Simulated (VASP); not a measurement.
# CrSeO in VASP: settings compared

Aim: see how the results for CrSeO move with the level of theory and the settings. Levels: LDA, PBEsol, PBE. Tasks: single point.

Program: VASP 6.6.1. These are calculated values, not measurements. Logs are shortened: lines on timing, memory, paths and dates and some standing lists are left out, and cuts for length are marked.

## (1) The cell of the first run

The cell holds a slab with vacuum, 3 atoms: a = 2.864 Å, b = 2.864 Å, c = 29.638 Å, α = 90.00°, β = 90.00°, γ = 120.00°.

## (2) Single point, LDA

File INCAR:

```
PREC = Accurate ; ENCUT = 520
EDIFF = 1E-6 ; ISMEAR = -1
SIGMA = 0.02 ; LREAL = F
LASPH = T ; NELM = 60
ALGO = Normal ; ISIF = 2
LWAVE = F ; LCHARG = T
LDIPOL = T ; IDIPOL = 3
DIPOL = 0.5 0.5 0.304 ; LELF = T
LVHAR = T ; LVACPOTAV = T
NBANDS = 19
```

File KPOINTS:

```
Automatic mesh
0
Gamma
  12 12 1
```

File POSCAR:

```
CrSeO
1.0
    2.8635721493      0.0000000000      0.0000000000
   -1.4317860747      2.4799262268      0.0000000000
    0.0000000000      0.0000000000     29.6375219608
Cr O Se
1 1 1
Direct
    0.3333333333      0.6666666667      0.3121145819
    0.6666666667      0.3333333333      0.3444337341
    0.6666666667      0.3333333333      0.2544590225
```

Potentials or basis: VASP PAW LDA potentials, release 64 (Cr_pv, O, Se).

Started as:

```
$ cat potpaw_LDA.64/Cr_pv/POTCAR potpaw_LDA.64/O/POTCAR potpaw_LDA.64/Se/POTCAR > POTCAR
$ mpirun -np 1 vasp_std > vasp.out
```

OUTCAR:

```text
PREC = Accurate
   ENCUT = 520
   EDIFF = 1E-6
   ISMEAR = -1
   LREAL = F
   LASPH = T
   NELM = 60
   ISIF = 2

 ion  position               nearest neighbor table
   1  0.333  0.667  0.312-   2 1.91   2 1.91   2 1.91   3 2.38   3 2.38   3 2.38
   2  0.667  0.333  0.344-   1 1.91   1 1.91   1 1.91
   3  0.667  0.333  0.254-   1 2.38   1 2.38   1 2.38

  LATTYP: Found a hexagonal cell.
 ALAT       =     2.8635721493
 C/A-ratio  =    10.3498429289

  Lattice vectors:

 A1 = (   2.8635721493,   0.0000000000,   0.0000000000)
 A2 = (  -1.4317860747,   2.4799262268,   0.0000000000)
 A3 = (   0.0000000000,   0.0000000000,  29.6375219608)

Analysis of symmetry for initial positions (statically):
=====================================================================
 Subroutine PRICEL returns:
 Original cell was already a primitive cell.

 Routine SETGRP: Setting up the symmetry group for a
 hexagonal supercell.

 Subroutine GETGRP returns: Found  6 space group operations
 (whereof  6 operations were pure point group operations)
 out of a pool of 24 trial point group operations.

The static configuration has the point symmetry C_3v.

Analysis of symmetry for dynamics (positions and initial velocities):
=====================================================================
 Subroutine PRICEL returns:
 Original cell was already a primitive cell.

 Routine SETGRP: Setting up the symmetry group for a
 hexagonal supercell.

 Subroutine GETGRP returns: Found  6 space group operations
 (whereof  6 operations were pure point group operations)
 out of a pool of 24 trial point group operations.

The dynamic configuration has the point symmetry C_3v.

 Subroutine INISYM returns: Found  6 space group operations
 (whereof  6 operations are pure point group operations),
 and found     1 'primitive' translations

----------------------------------------------------------------------------------------

                                     Primitive cell

  volume of cell :     210.4693

  direct lattice vectors                    reciprocal lattice vectors
     2.863572149  0.000000000  0.000000000     0.349214180  0.201618901  0.000000000
[... 78 lines left out ...]
   LSORBIT =      F    spin-orbit coupling
   LASPH  =      T    aspherical Exc in radial PAW
   ENCUT  =  520.0 eV  38.22 Ry    6.18 a.u.   5.32  5.32 55.11*2*pi/ulx,y,z
   NELM   =     60;   NELMIN=  2; NELMDL= -5     # of ELM steps
   EDIFF  = 0.1E-05   stopping-criterion for ELM
   LREAL  =      F    real-space projection
   EDIFFG = 0.1E-04   stopping-criterion for IOM
   NSW    =      0    number of steps for IOM
   IBRION =     -1    ionic relax: 0-MD 1-quasi-New 2-CG
   NFREE  =      0    steps in history (QN), initial steepest desc. (CG)
   ISIF   =      2    stress and relaxation
   ISYM   =      2    0-nonsym 1-usesym 2-fastsym
   POTIM  = 0.5000    time-step for ionic-motion
   TEBEG  =    0.0;   TEEND  =   0.0 temperature during run
   PSTRESS=    0.0 pullay stress
   NELECT =      24.0000    total number of electrons
   NUPDOWN=      -1.0000    fix difference up-down
   EMIN   =  10.00;   EMAX   =-10.00  energy-range for DOS
   EFERMI =   0.00;   METHOD = LEGACY
   ISMEAR =    -1;   SIGMA  =   0.02  broadening in eV -4-tet -1-fermi 0-gaus
   EFERMI_NEDOS =   21; number of points for ismear=-14 and -15
   IALGO  =     38    algorithm
   IMIX   =      4    mixing-type and parameters
     AMIX     =   0.40;   BMIX     =  1.00
     AMIX_MAG =   1.60;   BMIX_MAG =  1.00
  volume/ion in A,a.u.               =      70.16       473.44
  Fermi-wavevector in a.u.,A,eV,Ry     =   0.793869  1.500195  8.574778  0.630228
  Thomas-Fermi vector in A             =   1.899890
   LORBIT       =      0    0 simple, 1 ext, 2 COOP (PROOUT), +10 PAW based schemes
   GGA     = CA    functional components
   LHFCALC =     F    Hartree Fock is set to
   AEXX    =    0.0000 exact exchange contribution
   IVDW    =     0    specifies the selected vdW correction
   LEPSILON=     F    determine dielectric tensor
   LRPA    =     F    only Hartree local field effects (RPA)
 non-spin polarized calculation
  energy-cutoff  :      520.00
  volume of cell :      210.47
 maximum number of plane-waves:      5727
 NGX is ok and might be reduce to    24
   NGX = 11   NGY = 11   NGZ =111

 number of electron      24.0000005 magnetization

 dipolmoment           0.000000      0.000000      0.103885 electrons x Angstroem

 Free energy of the ion-electron system (eV)
  ---------------------------------------------------
  ext. energy  EPLUGINS =         0.00000000
  ---------------------------------------------------
  free energy    TOTEN  =       -23.32467966 eV

  energy without entropy =      -23.32193169  energy(sigma->0) =      -23.32330568

 E-fermi :  -3.0835     XC(G=0):  -2.5473

 val. band max:       -3.1627056011   @ k =   0.3333   0.3333   0.0000
 cond. band min:      -3.0748758658   @ k =   0.3333   0.2500   0.0000
 fundamental gap:      0.0878297353
 Fermi energy:        -3.0834589527

 k-point     1 :       0.0000    0.0000    0.0000
  band No.  band energies     occupation
      1     -46.8484      2.00000
      2     -46.6265      2.00000
      3     -46.6265      2.00000
      4     -22.4965      2.00000
      5     -19.8497      2.00000
      6     -10.2221      2.00000
[... 395 lines left out ...]
      6      -9.9787      2.00000
[... 11 lines left out ...]
     18       3.4453      0.00000
     19       4.0821      0.00000

------------------------ aborting loop because EDIFF is reached ----------------------------------------

  FORCE on cell =-STRESS in cart. coord.  units (eV):
  Direction    XX          YY          ZZ          XY          YZ          ZX
  --------------------------------------------------------------------------------------
  -------------------------------------------------------------------------------------
  Total        0.2125348      0.2125348      0.1790037     -0.0000000     -0.0000000      0.0000000
  in kB        1.6179006      1.6179006      1.3626482     -0.0000000     -0.0000000      0.0000000
  external PRESSURE =       1.5328164 kB  Pullay stress =       0.0000000 kB

 VOLUME and BASIS-vectors are now :
 -----------------------------------------------------------------------------
  energy-cutoff  :      520.00
  volume of cell :      210.47
      direct lattice vectors                 reciprocal lattice vectors
     2.863572149  0.000000000  0.000000000     0.349214180  0.201618901  0.000000000
    -1.431786075  2.479926227  0.000000000     0.000000000  0.403237802  0.000000000
     0.000000000  0.000000000 29.637521961     0.000000000  0.000000000  0.033741013

 POSITION                                       TOTAL-FORCE (eV/Angst)
 -----------------------------------------------------------------------------------
     -0.00000      1.65328      9.25030        -0.000000      0.000000     -0.025097
      1.43179      0.82664     10.20816        -0.000000      0.000000      0.093244
      1.43179      0.82664      7.54153         0.000000     -0.000000     -0.068147
 -----------------------------------------------------------------------------------
    total drift:                               -0.000000     -0.000000      0.001103

  FREE ENERGIE OF THE ION-ELECTRON SYSTEM (eV)
  ---------------------------------------------------
  free  energy   TOTEN  =       -23.3246796640 eV

  energy  without entropy=      -23.3219316950  energy(sigma->0) =      -23.32330568

 vacuum level on the upper side and lower side of the slab         3.647         1.000
```

stdout:

```text
POSCAR found type information on POSCAR CrO Se
 POSCAR found :  3 types and       3 ions
 scaLAPACK will be used
 LDA part: xc-table for (Slater(with rela. corr.)+CA(PZ))
 , standard interpolation
 POSCAR, INCAR and KPOINTS ok, starting setup
 FFT: planning ... GRIDC
 FFT: planning ... GRID_SOFT
 FFT: planning ... GRID
 WAVECAR not read
 entering main loop
 -----------------------------------------------------------------------------
|                                                                             |
|           W    W    AA    RRRRR   N    N  II  N    N   GGGG   !!!           |
|           W    W   A  A   R    R  NN   N  II  NN   N  G    G  !!!           |
|           W    W  A    A  R    R  N N  N  II  N N  N  G       !!!           |
|           W WW W  AAAAAA  RRRRR   N  N N  II  N  N N  G  GGG   !            |
|           WW  WW  A    A  R   R   N   NN  II  N   NN  G    G                |
|           W    W  A    A  R    R  N    N  II  N    N   GGGG   !!!           |
|                                                                             |
|     Did not find any points to average over, which means that no vacuum     |
|     field-free region was found. Please increase the size of  your cell     |
|     in the dimension of the dipole correction to obtain accurate            |
|     workfunction values.                                                    |
|                                                                             |
 -----------------------------------------------------------------------------
```

Wall time 77 s (1 thread of Intel Xeon 6975P-C (Granite Rapids), shared host); peak memory 0.32 GiB.

Results:

```yaml
Free_energy: -23.3247 eV
Largest_force: 0.093 eV/Å
Band_gap_on_the_k_mesh: zero (bands 12 and 13 overlap by 0.35 eV)
```

Forces in eV/Å, atoms in the order of the input:
```
Cr   0.000  0.000 -0.025
O    0.000  0.000  0.093
Se   0.000  0.000 -0.068
```

Levels at points of the mesh, in eV from the Fermi level:
| k point | band 10 | band 11 | band 12 | band 13 | band 14 | band 15 |
| --- | --- | --- | --- | --- | --- | --- |
| (0.00, 0.00, 0.00) | -1.47 | -1.47 | 0.27 | 1.71 | 1.71 | 3.25 |
| (0.50, 0.00, 0.00) | -3.05 | -1.71 | -0.95 | 0.25 | 0.62 | 1.82 |

Caveat: the run has no spin polarisation; semilocal functionals often make such compounds metallic where correlation or magnetic order opens a gap, which also shifts bond lengths.

## (3) Single point, PBEsol

This run uses another cell than the first one.

File INCAR:

```
ALGO = Normal ; DIPOL = 0.5 0.5 0.304
EDIFF = 1E-7 ; ENCUT = 520
GGA = PS ; IDIPOL = 3
ISIF = 2 ; ISMEAR = -1
LASPH = T ; LCHARG = F
LDIPOL = T ; LREAL = F
LWAVE = F ; NBANDS = 19
NELM = 60 ; PREC = Accurate
SIGMA = 0.02
```

File KPOINTS:

```
k-points
0
Gamma
  12 12 1
```

File POSCAR:

```
CrSeO
1.0
    2.8875876147      0.0000000000      0.0000000000
   -1.4437938074      2.5007242300      0.0000000000
    0.0000000000      0.0000000000     29.6375219608
Cr O Se
1 1 1
Direct
    0.3333333333      0.6666666667      0.3120086035
    0.6666666667      0.3333333333      0.3448655929
    0.6666666667      0.3333333333      0.2541331421
```

Potentials or basis: VASP PAW PBE potentials, release 64 (Cr_pv, O, Se).

Started as:

```
$ cat potpaw_PBE.64/Cr_pv/POTCAR potpaw_PBE.64/O/POTCAR potpaw_PBE.64/Se/POTCAR > POTCAR
$ mpirun -np 1 vasp_std > vasp.out
```

Run time: 1.7 min. Hardware: 1 thread of Intel Xeon 6975P-C (Granite Rapids), shared host; peak memory 0.39 GiB.

The run converged. Its results:

| Quantity | Value |
| --- | --- |
| Free energy | -22.1716 eV |
| Largest force | 0.046 eV/Å |
| Band gap on the k mesh | zero (bands 12 and 13 overlap by 0.30 eV) |

Forces in eV/Å, atoms in the order of the input:
```
Cr   0.000  0.000  0.000
O    0.000  0.000  0.046
Se   0.000  0.000 -0.046
```

Levels at points of the mesh, in eV from the Fermi level:
```
           k point  band 9  band 10  band 11  band 12  band 13  band 14  band 15  band 16
(0.00, 0.00, 0.00)   -4.16    -1.46    -1.46     0.22     1.62     1.62     3.20     3.20
(0.50, 0.00, 0.00)   -4.76    -3.01    -1.72    -0.95     0.25     0.59     1.76     2.56
```

Caveat: the PAW data sets were made with another functional, which shifts forces and pressure a little; the run has no spin polarisation; semilocal functionals often make such compounds metallic where correlation or magnetic order opens a gap, which also shifts bond lengths.

## (4) Single point, PBE

This run uses another cell than the first one.

File INCAR:

```
ALGO = Normal ; DIPOL = 0.5 0.5 0.304
EDIFF = 1E-6 ; ENCUT = 520
GGA = PE ; IDIPOL = 3
ISIF = 2 ; ISMEAR = -1
LASPH = True ; LCHARG = False
LDIPOL = True ; LREAL = False
LWAVE = False ; NBANDS = 19
NELM = 60 ; PREC = Accurate
SIGMA = 0.02
```

KPOINTS is that of step 3.

File POSCAR:

```
CrSeO
1.0
    2.9179466030      0.0000000000      0.0000000000
   -1.4589733015      2.5270158851      0.0000000000
    0.0000000000      0.0000000000     29.6375219608
Cr O Se
1 1 1
Direct
    0.3333333333      0.6666666667      0.3118933579
    0.6666666667      0.3333333333      0.3447368702
    0.6666666667      0.3333333333      0.2543771104
```

Potentials or basis: VASP PAW PBE potentials, release 64 (Cr_pv, O, Se).

Started as:

```
$ cat potpaw_PBE.64/Cr_pv/POTCAR potpaw_PBE.64/O/POTCAR potpaw_PBE.64/Se/POTCAR > POTCAR
$ mpirun -np 1 vasp_std > vasp.out
```

OUTCAR:

```text
EDIFF = 1E-6
   ENCUT = 520
   GGA = PE
   ISIF = 2
   ISMEAR = -1
   LASPH = True
   LREAL = False
   NELM = 60
   PREC = Accurate

 ion  position               nearest neighbor table
   1  0.333  0.667  0.312-   2 1.95   2 1.95   2 1.95   3 2.40   3 2.40   3 2.40
   2  0.667  0.333  0.345-   1 1.95   1 1.95   1 1.95
   3  0.667  0.333  0.254-   1 2.40   1 2.40   1 2.40

  LATTYP: Found a hexagonal cell.
 ALAT       =     2.9179466030
 C/A-ratio  =    10.1569788598

  Lattice vectors:

 A1 = (   2.9179466030,   0.0000000000,   0.0000000000)
[... 606 lines left out ...]
  --------------------------------------------------------------------------------------
  -------------------------------------------------------------------------------------
  Total        0.8229344      0.8229344      0.9993833      0.0000000     -0.0000000      0.0000000
  in kB        6.0332121      6.0332121      7.3268194      0.0000000     -0.0000000      0.0000000
  external PRESSURE =       6.4644146 kB  Pullay stress =       0.0000000 kB

 VOLUME and BASIS-vectors are now :
 -----------------------------------------------------------------------------
  energy-cutoff  :      520.00
  volume of cell :      218.54
      direct lattice vectors                 reciprocal lattice vectors
     2.917946603  0.000000000  0.000000000     0.342706751  0.197861835  0.000000000
    -1.458973301  2.527015885  0.000000000     0.000000000  0.395723670  0.000000000
     0.000000000  0.000000000 29.637521961     0.000000000  0.000000000  0.033741013

 POSITION                                       TOTAL-FORCE (eV/Angst)
 -----------------------------------------------------------------------------------
     -0.00000      1.68468      9.24375         0.000000      0.000000      0.081753
      1.45897      0.84234     10.21715        -0.000000     -0.000000      0.331269
      1.45897      0.84234      7.53911         0.000000      0.000000     -0.413022
 -----------------------------------------------------------------------------------
    total drift:                               -0.000000      0.000000      0.001117

  FREE ENERGIE OF THE ION-ELECTRON SYSTEM (eV)
  ---------------------------------------------------
  free  energy   TOTEN  =       -20.6709059449 eV

  energy  without entropy=      -20.6682364577  energy(sigma->0) =      -20.66957120

 vacuum level on the upper side and lower side of the slab         3.490         0.916
```

Wall time 73 s (1 thread of Intel Xeon 6975P-C (Granite Rapids), shared host); peak memory 0.4 GiB.

Results:

```
Free energy            : -20.6709 eV
Largest force          : 0.413 eV/Å
Band gap on the k mesh : zero (bands 12 and 13 overlap by 0.31 eV)
```

Forces on the atoms (eV/Å):
```
Cr   0.000  0.000  0.082
O    0.000  0.000  0.331
Se   0.000  0.000 -0.413
```

Caveat: the run has no spin polarisation; semilocal functionals often make such compounds metallic where correlation or magnetic order opens a gap, which also shifts bond lengths. Spin polarisation is off, so any magnetic state and its effect on volume and gap are missing.

## (5) Single point, LDA

This run uses another cell than the first one.

File INCAR:

```
SYSTEM = CrSeO
ALGO     = Normal         ! electronic algorithm
DIPOL    = 0.5 0.5 0.304
EDIFF    = 1E-6           ! SCF threshold, eV
ENCUT    = 520            ! plane-wave cutoff, eV
GGA      = CA             ! functional
IDIPOL   = 3            
ISIF     = 2              ! what is computed and relaxed
ISMEAR   = -1             ! smearing method
LASPH    = .TRUE.         ! aspherical terms in the spheres
LCHARG   = .FALSE.        ! write CHGCAR
LDIPOL   = .TRUE.       
LREAL    = .FALSE.        ! projectors in reciprocal space
LWAVE    = .FALSE.        ! write WAVECAR
NBANDS   = 19             ! bands
NELM     = 100            ! most SCF steps
PREC     = Accurate       ! precision mode
SIGMA    = 0.02           ! smearing width, eV
```

File KPOINTS:

```
k-points
0
G
  12 12 1
  0 0 0
```

POSCAR is that of step 4.

Potentials or basis: VASP PAW LDA potentials, release 64 (Cr_pv, O, Se).

Started as:

```
$ cat potpaw_LDA.64/Cr_pv/POTCAR potpaw_LDA.64/O/POTCAR potpaw_LDA.64/Se/POTCAR > POTCAR
$ mpirun -np 1 vasp_std > vasp.out
```

Wall time 67 s (1 thread of Intel Xeon 6975P-C (Granite Rapids), shared host); peak memory 0.32 GiB.

The run converged. Its results:

| Property | Result |
| --- | --- |
| Free energy | -23.2895 eV |
| Largest force | 0.536 eV/Å |
| Band gap on the k mesh | zero (bands 12 and 13 overlap by 0.33 eV) |

Forces on the atoms (eV/Å):
```
Cr   0.000  0.000  0.276
O    0.000  0.000 -0.536
Se   0.000  0.000  0.260
```

Levels at points of the mesh, in eV from the Fermi level:
| k point | band 10 | band 11 | band 12 | band 13 | band 14 | band 15 |
| --- | --- | --- | --- | --- | --- | --- |
| (0.00, 0.00, 0.00) | -1.48 | -1.48 | 0.25 | 1.57 | 1.57 | 3.04 |
| (0.50, 0.00, 0.00) | -2.86 | -1.77 | -0.89 | 0.26 | 0.54 | 1.74 |

Caveat: the run has no spin polarisation; semilocal functionals often make such compounds metallic where correlation or magnetic order opens a gap, which also shifts bond lengths.

## (6) Overview

| level | potentials or basis | cell | gap on the mesh (eV) | largest force (eV/Å) |
| --- | --- | --- | --- | --- |
| LDA | VASP PAW LDA potentials, release 64 (Cr_pv, O, Se) | a = 2.864, b = 2.864, c = 29.638 Å, angles 90.0, 90.0, 120.0°, 3 atoms, atomic positions A | none | 0.09 |
| PBEsol | VASP PAW PBE potentials, release 64 (Cr_pv, O, Se) | a = 2.888, b = 2.888, c = 29.638 Å, angles 90.0, 90.0, 120.0°, 3 atoms, atomic positions B | none | 0.05 |
| PBE | VASP PAW PBE potentials, release 64 (Cr_pv, O, Se) | a = 2.918, b = 2.918, c = 29.638 Å, angles 90.0, 90.0, 120.0°, 3 atoms, atomic positions B | none | 0.41 |
| LDA | VASP PAW LDA potentials, release 64 (Cr_pv, O, Se) | a = 2.918, b = 2.918, c = 29.638 Å, angles 90.0, 90.0, 120.0°, 3 atoms, atomic positions B | none | 0.54 |

Alike in all rows: task single point; no spin polarisation; k mesh 12 × 12 × 1; cutoff (eV) 520; smearing fermi-dirac 0.02 eV.

Caveats: the run has no spin polarisation; semilocal functionals often make such compounds metallic where correlation or magnetic order opens a gap, which also shifts bond lengths; the PAW data sets were made with another functional, which shifts forces and pressure a little (at least some runs).

Total energies depend on the potentials used, so only differences within one code and one set of settings carry meaning.
